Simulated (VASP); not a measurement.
Write the native input for VASP 6.6.1 that does the following.

- Task: band structure
- Functional: PBEsol
- Potentials or basis: VASP PAW PBE potentials, release 64 (Ga_d, N, P)
- Cutoff: 520 eV
- k mesh: 8 × 8 × 8
- Occupations: gaussian, width 0.02 eV
- Spin: non-collinear spin, zero start, spin-orbit coupling
- Starting moments: [[0.0, 0.0, 0.0], [0.0, 0.0, 0.0], [0.0, 0.0, 0.0], [0.0, 0.0, 0.0]] μB
- Further INCAR settings: ALGO = Normal; EDIFF = 1e-07; NBANDS = 50

The structure of Ga2PN lies in POSCAR:

```
Ga2PN                                   
1.0
    0.0000000000     -2.4805361939     -2.4805361939
   -2.4805361939      0.0000000000     -2.4805361939
    2.5381306184      2.5381306184     -5.0186668123
  Ga              N               P             
     2     1     1
Direct
     0.5108254847514331    0.5108254847514331    0.4675235457457009
     0.9869935657855927    0.9869935657855928    0.0390193026432211
     0.8754652160898818    0.8754652160898819    0.3736043517303540
     0.3767157333730921    0.3767157333730921    0.8698527998807239
```

These files were run (other wordings do the same):

INCAR

```
PREC = Accurate
ENCUT = 520
EDIFF = 1E-7
ISMEAR = 0
SIGMA = 0.02
LREAL = F
LASPH = T
NELM = 100
ALGO = Normal
ISIF = 2
LWAVE = F
LCHARG = F
MAGMOM = 0 0 0 0 0 0 0 0 0 0 0 0
LORBIT = 11
LSORBIT = T
GGA_COMPAT = F
GGA = PS
NBANDS = 50
KPAR = 4
```

KPOINTS

```
regular mesh
0
Gamma
  8 8 8
```

KPOINTS_OPT

```
path GLB1,BZGX,QFP1Z,LP
20
line-mode
reciprocal
 0.0000000000  0.0000000000  0.0000000000  G
 0.0000000000 -0.5000000000  0.0000000000  L

 0.0000000000 -0.5000000000  0.0000000000  L
 0.3750000000 -0.3125000000  0.1875000000  B1

 0.3125000000 -0.3125000000  0.5000000000  B
 0.0000000000  0.0000000000  0.5000000000  Z

 0.0000000000  0.0000000000  0.5000000000  Z
 0.0000000000  0.0000000000  0.0000000000  G

 0.0000000000  0.0000000000  0.0000000000  G
 0.3437500000 -0.3437500000  0.0000000000  X

 0.3437500000 -0.3125000000  0.3437500000  Q
 0.5000000000  0.0000000000  0.5000000000  F

 0.5000000000  0.0000000000  0.5000000000  F
 0.4687500000  0.0000000000  0.6562500000  P1

 0.4687500000  0.0000000000  0.6562500000  P1
 0.0000000000  0.0000000000  0.5000000000  Z

 0.0000000000 -0.5000000000  0.0000000000  L
 0.0000000000 -0.4687500000  0.3437500000  P
```

Potentials or basis: VASP PAW PBE potentials, release 64 (Ga_d, N, P).

Command:

```sh
$ cat potpaw_PBE.64/Ga_d/POTCAR potpaw_PBE.64/N/POTCAR potpaw_PBE.64/P/POTCAR > POTCAR
$ mpirun -np 4 vasp_ncl > vasp.out
```

Results of the run:

| Item | Value |
| --- | --- |
| Pressure | 0.1 GPa |
| Largest force | 0.017 eV/Å |
| Net moment | 0.00 μB per cell |
| Valence electrons inside the program's atomic spheres | Ga 11.57, 11.95; N 3.60; P 2.61 |

Caveat: the PAW data sets were made with another functional, which shifts forces and pressure a little.

Run time: 16 min on 4 MPI ranks on Intel(R) Xeon(R) Platinum 8488C (Sapphire Rapids), with other jobs on the host, peak memory 1 GiB a rank.
